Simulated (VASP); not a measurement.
A run of VASP 6.6.1 is set up as follows.

INCAR

```
PREC = Accurate ; ENCUT = 600
EDIFF = 1E-6 ; ISMEAR = 0
SIGMA = 0.02 ; LREAL = False
LASPH = True ; NELM = 120
ALGO = Normal ; ISIF = 2
LWAVE = False ; LCHARG = True
GGA = PE ; LELF = True
LVHAR = True ; NBANDS = 25
GGA_COMPAT = False
```

The input KPOINTS:

```
Automatic mesh
0
Gamma
  6 6 8
```

The input POSCAR:

```
SiO2
1.0
    4.2358786568      0.0000000000      0.0000000000
    0.0000000000      4.2358786568      0.0000000000
    0.0000000000      0.0000000000      2.6897034265
Si O
2 4
Direct
    0.0000000000      0.0000000000      0.0000000000
    0.5000000000      0.5000000000      0.5000000000
    0.3069935182      0.3069935182      0.0000000000
    0.6930064818      0.6930064818      0.0000000000
    0.1930064818      0.8069935182      0.5000000000
    0.8069935182      0.1930064818      0.5000000000
```

Potentials or basis: VASP PAW PBE potentials, release 64 (Si, O).

The run is started by

```bash
$ cat potpaw_PBE.64/Si/POTCAR potpaw_PBE.64/O/POTCAR > POTCAR
$ mpirun -np 1 vasp_std > vasp.out
```

Question: Estimate the band gap on the k mesh.

Answer: 5.03 eV.

Question: Predict the pressure.

Answer: -0.1 GPa.

Forces on the atoms (eV/Å):
```
Si   0.000  0.000  0.000
Si   0.000  0.000  0.000
O   -0.015 -0.015  0.000
O    0.015  0.015  0.000
O    0.015 -0.015  0.000
O   -0.015  0.015  0.000
```

A k mesh can miss the band edges.

Run time: the PBE single point behind this (6 atoms in its input) needed 43 s (wall time) on one MPI rank of Intel Xeon 8259CL. The host was shared with other jobs, which can slow a run.
